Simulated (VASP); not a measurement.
# Zr16SiS31 in VASP: single point with PBEsol

Aim: the single point of Zr16SiS31 with PBEsol.

Everything below comes from runs of VASP 6.6.1. Logs are shortened: lines on timing, memory, paths and dates and some standing lists are left out, and cuts for length are marked.

**1. The cell of the first run**

The cell holds a slab with vacuum, 48 atoms: a = 14.531 Å, b = 14.531 Å, c = 18.000 Å, α = 90.00°, β = 90.00°, γ = 120.00°.

**2. Single point, PBEsol**

INCAR reads:

```
SYSTEM = Zr16SiS31
  PREC = Accurate
  ENCUT = 400
  EDIFF = 1E-6
  ISMEAR = -1
  SIGMA = 0.05
  LREAL = Auto
  LASPH = .True.
  NELM = 120
  ALGO = Normal
  ISIF = 2
  LWAVE = .False.
  LCHARG = .True.
  GGA = PS
  LELF = .True.
  LVHAR = .True.
  NBANDS = 221
  GGA_COMPAT = .False.
  NELMDL = -8
```

KPOINTS reads:

```
regular mesh
0
Gamma
  1 1 1
  0 0 0
```

POSCAR reads:

```
Zr16SiS31
1.0
   14.5310150000      0.0000000000      0.0000000000
   -7.2655070000     12.5842280000      0.0000000000
    0.0000000000      0.0000000000     18.0000000000
Zr S Si
16 31 1
Direct
    0.9978000000      0.0004440000      0.5065570000
    0.9976850000      0.2509600000      0.4981050000
    0.9917770000      0.5011290000      0.5080310000
    0.9979200000      0.7519270000      0.5128070000
    0.2488860000      0.9997420000      0.5032670000
    0.2461160000      0.2417020000      0.4782620000
    0.2371450000      0.5127270000      0.4852180000
    0.2487130000      0.7581060000      0.5080350000
    0.4998790000      0.0013730000      0.4996180000
    0.5009550000      0.2488570000      0.4876330000
    0.5081570000      0.5037550000      0.4782890000
    0.4988920000      0.7522120000      0.4980390000
    0.7487800000      0.0010810000      0.5002860000
    0.7484830000      0.2499780000      0.4996510000
    0.7501090000      0.5009540000      0.5032160000
    0.7493750000      0.7520560000      0.5065740000
    0.0992520000      0.1805330000      0.5738470000
    0.0914920000      0.4204440000      0.5778690000
    0.0827980000      0.6671430000      0.5888740000
    0.0871720000      0.9238360000      0.5883450000
    0.3373910000      0.1813750000      0.5780450000
    0.3294600000      0.6583790000      0.5778310000
    0.3371950000      0.9220000000      0.5853810000
    0.5794700000      0.1704090000      0.5768270000
    0.5684740000      0.4124950000      0.5780800000
    0.5693760000      0.6507130000      0.5738480000
    0.5811470000      0.9145440000      0.5808720000
    0.8353220000      0.1686980000      0.5808970000
    0.8278420000      0.4127190000      0.5853690000
    0.8260250000      0.6626900000      0.5883000000
    0.8321910000      0.9177220000      0.5854290000
    0.1595860000      0.0707010000      0.4158840000
    0.1685510000      0.3390500000      0.4145900000
    0.1563920000      0.5934660000      0.4177070000
    0.1608920000      0.8328560000      0.4255030000
    0.4116080000      0.0773910000      0.4162600000
    0.4181590000      0.3317470000      0.4053290000
    0.4108020000      0.5812750000      0.4145760000
    0.4098800000      0.8325100000      0.4216180000
    0.6662970000      0.0836080000      0.4196180000
    0.6725040000      0.3382110000      0.4162880000
    0.6791450000      0.5903450000      0.4158980000
    0.6672550000      0.8325990000      0.4207780000
    0.9172800000      0.0826320000      0.4207940000
    0.9174100000      0.3399900000      0.4216590000
    0.9169780000      0.5889780000      0.4254820000
    0.9158850000      0.8340520000      0.4275270000
    0.3956160000      0.3541660000      0.6079670000
```

Potentials or basis: VASP PAW PBE potentials, release 64 (Zr_sv, S, Si).

The run is started by

```bash
> cat potpaw_PBE.64/Zr_sv/POTCAR potpaw_PBE.64/S/POTCAR potpaw_PBE.64/Si/POTCAR > POTCAR
> mpirun -np 1 vasp_gam > vasp.out
```

OUTCAR:

```text
SYSTEM = Zr16SiS31
   PREC = Accurate
   ENCUT = 400
   EDIFF = 1E-6
   ISMEAR = -1
   LREAL = Auto
   LASPH = .True.
   NELM = 120
   ISIF = 2
   GGA = PS
   NELMDL = -8

 ion  position               nearest neighbor table
   1  0.998  0.000  0.507-  31 2.52  47 2.53  20 2.56  44 2.56  17 2.57  32 2.61   6 3.59  16 3.61
                             4 3.61  13 3.62   2 3.64   5 3.65
   2  0.998  0.251  0.498-  28 2.53  44 2.54  45 2.54  17 2.57  18 2.57  33 2.62  14 3.61  13 3.62
                             1 3.64   7 3.66   3 3.68   6 3.70
   3  0.992  0.501  0.508-  29 2.49  46 2.53  19 2.55  45 2.56  18 2.60  34 2.64   7 3.51  15 3.51
                            14 3.60   4 3.60   2 3.68   8 3.73
   4  0.998  0.752  0.513-  19 2.54  30 2.56  20 2.56  47 2.57  46 2.58  35 2.58   8 3.60   3 3.60
                             1 3.61  16 3.61   5 3.63  15 3.63
   5  0.249  1.000  0.503-  35 2.52  20 2.55  23 2.56  32 2.56  36 2.58  21 2.65   8 3.51   6 3.56
                             4 3.63   9 3.64  10 3.65   1 3.65
   6  0.246  0.242  0.478-  32 2.43  33 2.49  17 2.53  37 2.53  21 2.63  48 3.05   5 3.56   1 3.59
                            10 3.66   2 3.70  11 3.81
   7  0.237  0.513  0.485-  34 2.37  22 2.49  18 2.49  38 2.54  33 2.54   3 3.51   8 3.51  12 3.66
                             2 3.66
   8  0.249  0.758  0.508-  23 2.49  35 2.53  19 2.55  39 2.56  22 2.60  34 2.64   7 3.51   5 3.51
                             9 3.60   4 3.60  12 3.68   3 3.73
   9  0.500  0.001  0.500-  40 2.54  24 2.54  39 2.55  36 2.56  23 2.56  27 2.57  10 3.59   8 3.60
                            14 3.61  12 3.61  13 3.62   5 3.64
  10  0.501  0.249  0.488-  36 2.51  41 2.51  24 2.55  37 2.56  21 2.63  25 2.63  48 3.42   9 3.59
                            14 3.60   5 3.65  15 3.65   6 3.66  11 3.66
  11  0.508  0.504  0.478-  42 2.43  38 2.49  26 2.53  37 2.53  25 2.63  48 3.05  15 3.56  16 3.59
                            10 3.66  12 3.70   6 3.81
  12  0.499  0.752  0.498-  27 2.53  43 2.53  39 2.54  26 2.57  22 2.57  38 2.62   9 3.61  13 3.62
                            16 3.64   7 3.66   8 3.68  11 3.70
  13  0.749  0.001  0.500-  40 2.53  43 2.56  44 2.56  27 2.56  28 2.56  31 2.60  14 3.62   9 3.62
                            12 3.62   2 3.62  16 3.62   1 3.62
  14  0.748  0.250  0.500-  24 2.54  40 2.54  45 2.55  41 2.56  29 2.56  28 2.57  10 3.60   3 3.60
                             9 3.61   2 3.61  13 3.62  15 3.64
  15  0.750  0.501  0.503-  46 2.52  30 2.55  29 2.56  42 2.56  41 2.58  25 2.65   3 3.51  11 3.56
                             4 3.63  14 3.64  10 3.65  16 3.65
  16  0.749  0.752  0.507-  31 2.52  47 2.53  30 2.56  43 2.56  26 2.57  42 2.61  11 3.59   1 3.61
                             4 3.61  13 3.62  12 3.64  15 3.65
  17  0.099  0.181  0.574-   6 2.53   2 2.57   1 2.57
  18  0.091  0.420  0.578-   7 2.49   2 2.57   3 2.60
  19  0.083  0.667  0.589-   4 2.54   8 2.55   3 2.55
  20  0.087  0.924  0.588-   5 2.55   4 2.56   1 2.56
  21  0.337  0.181  0.578-  48 2.28   6 2.63  10 2.63   5 2.65
  22  0.329  0.658  0.578-   7 2.49  12 2.57   8 2.60
  23  0.337  0.922  0.585-   8 2.49   5 2.56   9 2.56
  24  0.579  0.170  0.577-  14 2.54   9 2.54  10 2.55
  25  0.568  0.412  0.578-  48 2.28  11 2.63  10 2.63  15 2.65
  26  0.569  0.651  0.574-  11 2.53  12 2.57  16 2.57
  27  0.581  0.915  0.581-  12 2.53  13 2.56   9 2.57
  28  0.835  0.169  0.581-   2 2.53  13 2.56  14 2.57
  29  0.828  0.413  0.585-   3 2.49  15 2.56  14 2.56
[... 245 lines left out ...]
  volume/ion in A,a.u.               =      68.57       462.75
  Fermi-wavevector in a.u.,A,eV,Ry     =   0.798542  1.509025  8.676012  0.637669
  Thomas-Fermi vector in A             =   1.905473
   LORBIT       =      0    0 simple, 1 ext, 2 COOP (PROOUT), +10 PAW based schemes
   GGA     = PS    functional components
   LHFCALC =     F    Hartree Fock is set to
   AEXX    =    0.0000 exact exchange contribution
   IVDW    =     0    specifies the selected vdW correction
   LEPSILON=     F    determine dielectric tensor
   LRPA    =     F    only Hartree local field effects (RPA)
 non-spin polarized calculation
  energy-cutoff  :      400.00
  volume of cell :     3291.51
 maximum number of plane-waves:     29931
 NGX is ok and might be reduce to    96
   NGX = 47   NGY = 47   NGZ = 59

 number of electron     382.0000015 magnetization

 Free energy of the ion-electron system (eV)
  ---------------------------------------------------
  ext. energy  EPLUGINS =         0.00000000
  ---------------------------------------------------
  free energy    TOTEN  =      -357.22062531 eV

  energy without entropy =     -357.04506724  energy(sigma->0) =     -357.13284628

 E-fermi :  -1.6868     XC(G=0):  -3.6983

 val. band max:       -1.6926920578   @ k =   0.0000   0.0000   0.0000
 cond. band min:      -1.6505542113   @ k =   0.0000   0.0000   0.0000
 fundamental gap:      0.0421378466
 Fermi energy:        -1.6868300459

 k-point     1 :       0.0000    0.0000    0.0000
  band No.  band energies     occupation
      1     -51.3766      2.00000
      2     -51.3749      2.00000
      3     -51.3711      2.00000
      4     -51.3609      2.00000
      5     -51.3532      2.00000
      6     -51.3482      2.00000
[... 195 lines left out ...]
    202      -0.8125      0.00000
    203      -0.6225      0.00000
 [bands above 203 left out]

------------------------ aborting loop because EDIFF is reached ----------------------------------------

  FORCE on cell =-STRESS in cart. coord.  units (eV):
  Direction    XX          YY          ZZ          XY          YZ          ZX
  --------------------------------------------------------------------------------------
  -------------------------------------------------------------------------------------
  Total       -2.8845395     -4.7861488      0.3122515     -1.6494705      0.4515778     -0.7899562
  in kB       -1.4040806     -2.3297094      0.1519918     -0.8028975      0.2198103     -0.3845197
  external PRESSURE =      -1.1939327 kB  Pullay stress =       0.0000000 kB

 VOLUME and BASIS-vectors are now :
 -----------------------------------------------------------------------------
  energy-cutoff  :      400.00
  volume of cell :     3291.51
      direct lattice vectors                 reciprocal lattice vectors
    14.531015000  0.000000000  0.000000000     0.068818317  0.039732272  0.000000000
    -7.265507000 12.584228000  0.000000000     0.000000000  0.079464549  0.000000000
     0.000000000  0.000000000 18.000000000     0.000000000  0.000000000  0.055555556

 POSITION                                       TOTAL-FORCE (eV/Angst)
 -----------------------------------------------------------------------------------
     14.49582      0.00559      9.11803         0.014685     -0.030223     -0.005752
     12.67402      3.15814      8.96589         0.002722      0.016844     -0.011863
     10.77057      6.30632      9.14456         0.058815     -0.029298     -0.018522
      9.03766      9.46242      9.23053        -0.016284      0.009776     -0.011207
     -3.64707     12.58098      9.05881         0.026416     -0.021280     -0.015922
      1.82023      3.04163      8.60872        -0.049992     -0.011732     -0.018320
[... 40 lines left out ...]
      7.24893     10.49590      7.69549         0.030550     -0.021401     -0.046073
      3.17551      4.45691     10.94341         0.012806     -0.005212      0.048931
 -----------------------------------------------------------------------------------
    total drift:                               -0.001084      0.000438     -0.001864

  FREE ENERGIE OF THE ION-ELECTRON SYSTEM (eV)
  ---------------------------------------------------
  free  energy   TOTEN  =      -357.2206253089 eV

  energy  without entropy=     -357.0450672427  energy(sigma->0) =     -357.13284628
```

Wall time 45 min (1 thread of AMD EPYC, shared host); peak memory 1.7 GiB.

Results:

| Item | Value |
| --- | --- |
| Free energy | -357.2206 eV |
| Largest force | 0.103 eV/Å |

Forces in eV/Å, atoms in the order of the input:
```
Zr   0.015 -0.030 -0.006
Zr   0.003  0.017 -0.012
Zr   0.059 -0.029 -0.019
Zr  -0.016  0.010 -0.011
Zr   0.026 -0.021 -0.016
Zr  -0.050 -0.012 -0.018
Zr   0.023 -0.014  0.001
Zr   0.059 -0.039 -0.020
Zr   0.022  0.003 -0.017
Zr   0.023 -0.009 -0.028
Zr  -0.014  0.049 -0.016
Zr  -0.012 -0.011 -0.011
Zr   0.014 -0.007  0.021
Zr   0.011 -0.020 -0.017
Zr   0.031 -0.010 -0.014
Zr   0.038  0.007 -0.007
S    0.010  0.018  0.073
S   -0.024  0.004 -0.010
S   -0.039  0.019  0.065
S   -0.009  0.001 -0.016
S   -0.045 -0.005 -0.007
S   -0.015  0.020 -0.008
S   -0.067  0.022  0.074
S   -0.049  0.027  0.068
S   -0.020  0.039 -0.011
S   -0.013 -0.021  0.072
S   -0.001  0.002 -0.018
S   -0.003  0.000 -0.019
S   -0.050  0.046  0.075
S   -0.006  0.007 -0.012
S   -0.075  0.042  0.057
S    0.007 -0.002 -0.064
S    0.006 -0.007  0.021
S   -0.003  0.002 -0.064
S    0.003  0.008  0.035
S   -0.002  0.011  0.035
S    0.049 -0.029 -0.033
S    0.008  0.000  0.022
S    0.026 -0.021 -0.053
S    0.035 -0.021 -0.081
S   -0.015 -0.003  0.032
S    0.006 -0.009 -0.065
S   -0.007  0.007  0.016
S   -0.009  0.004  0.017
S    0.029 -0.012 -0.053
S   -0.001 -0.007  0.036
S    0.031 -0.021 -0.046
Si   0.013 -0.005  0.049
```

Levels at points of the mesh, in eV from the Fermi level:
| k point | band 188 | band 189 | band 190 | band 191 | band 192 | band 193 | band 194 | band 195 |
| --- | --- | --- | --- | --- | --- | --- | --- | --- |
| (0.00, 0.00, 0.00) | -1.28 | -1.26 | -0.55 | -0.01 | 0.04 | 0.09 | 0.34 | 0.35 |

Caveat: the k points lie up to 0.50 Å⁻¹ apart; there is no dipole correction, which matters where the two faces differ; the PAW data sets were made with another functional, which shifts forces and pressure a little.
